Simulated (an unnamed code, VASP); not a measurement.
One calculation of BaTiO3, two programs

File INCAR:

```
SYSTEM = BaTiO3
  ALGO = Normal
  EDIFF = 1E-7
  ENCUT = 520
  GGA = PE
  ISIF = 2
  ISMEAR = 0
  LASPH = .TRUE.
  LCHARG = .FALSE.
  LREAL = .FALSE.
  LWAVE = .FALSE.
  NBANDS = 28
  NELM = 60
  PREC = Accurate
  SIGMA = 0.05
```

File KPOINTS:

```
k-points
0
G
  6 6 6
  0 0 0
```

Contents of POSCAR:

```
BaTiO3
1.0
    2.9095198403      1.7334469206      2.3563003940
   -2.8166215418      1.5725423478      2.3563003940
   -0.0928982984     -3.3059892684      2.3563003940
Ba Ti O
1 1 3
Direct
    0.0049545205      0.0049545205      0.0049545205
    0.5191875227      0.5191875227      0.5191875227
    0.4883938465      0.4883938465      0.9777702638
    0.4883938465      0.9777702638      0.4883938465
    0.9777702638      0.4883938465      0.4883938465
```

Input for the unnamed code:

```yaml
crystal:
  lattice:
    - [2.9095198403, 1.7334469206, 2.356300394]
    - [-2.8166215418, 1.5725423478, 2.356300394]
    - [-0.0928982984, -3.3059892684, 2.356300394]
  atoms:
    - { symbol: Ba, position: [0.0049545205, 0.0049545205, 0.0049545205] }
    - { symbol: Ti, position: [0.5191875227, 0.5191875227, 0.5191875227] }
    - { symbol: O, position: [0.4883938465, 0.4883938465, 0.9777702638] }
    - { symbol: O, position: [0.4883938465, 0.9777702638, 0.4883938465] }
    - { symbol: O, position: [0.9777702638, 0.4883938465, 0.4883938465] }
basis:
  ecutwfc: 420
kpoints:
  mp_grid: { grid: [6, 6, 6] }
hamiltonian:
  xc: pbe
scf:
  occupations: { method: gaussian, width: 0.05 }
output:
  forces: true
  stress: true
  eigenvalues: true
```

Change from the starting cell: strain +0.0562 x Voigt [0, 0, 0, 0, 0, 1], atoms carried along.

Alike in both runs: task single point; functional PBE; k mesh 6 × 6 × 6; occupations gaussian, width 0.05 eV; no spin polarisation.

```csv
,VASP,unnamed code
version,VASP 6.6.1,unnamed code
potentials or method,"VASP PAW PBE potentials, release 64 (Ba_sv, Ti_sv, O)","scalar-relativistic, plane waves, PAW"
plane-wave cutoff (eV),520,420
valence electrons in the cell,40,40
```

The unnamed code gave:

- gap on the k mesh at the Fermi level (eV): 2.49
- least direct gap on the mesh (eV): 2.93
- pressure (GPa): 0.4
- traceless stress, the component that is largest in VASP (GPa): -5.78
- rms of the force components (eV/Å): 0.134

Question: Estimate VASP's values.

Answer: gap on the k mesh at the Fermi level (eV): 2.45; least direct gap on the mesh (eV): 2.92; pressure (GPa): 2.0; traceless stress, the component that is largest in VASP (GPa): -5.96; rms of the force components (eV/Å): 0.147.

Atom by atom the forces differ by 0.037 eV/Å (rms over components). The functional is the same, so the differences come from potentials, cutoffs and numerics.

Neither program's run includes spin-orbit coupling.

Run times:

|  | unnamed code | VASP |
| --- | --- | --- |
| wall time | 16 s | not given |
| run on | 1 thread | 1 core |
| processor | Arm Neoverse V2 | Intel Xeon Platinum 8488C (Sapphire Rapids) |
| launch command | `dft run input.yaml --threads 1 --pin off --max-ram 2560MiB --backend cpu --events-out ev --progress --plain --runs-dir out` | `mpirun -np 1 vasp_std > vasp.out` |

Each run was timed once on a shared host, so it is rough. A run may also have computed things that aren't shown. The unnamed code was a development build. These times show the scale of the cost.
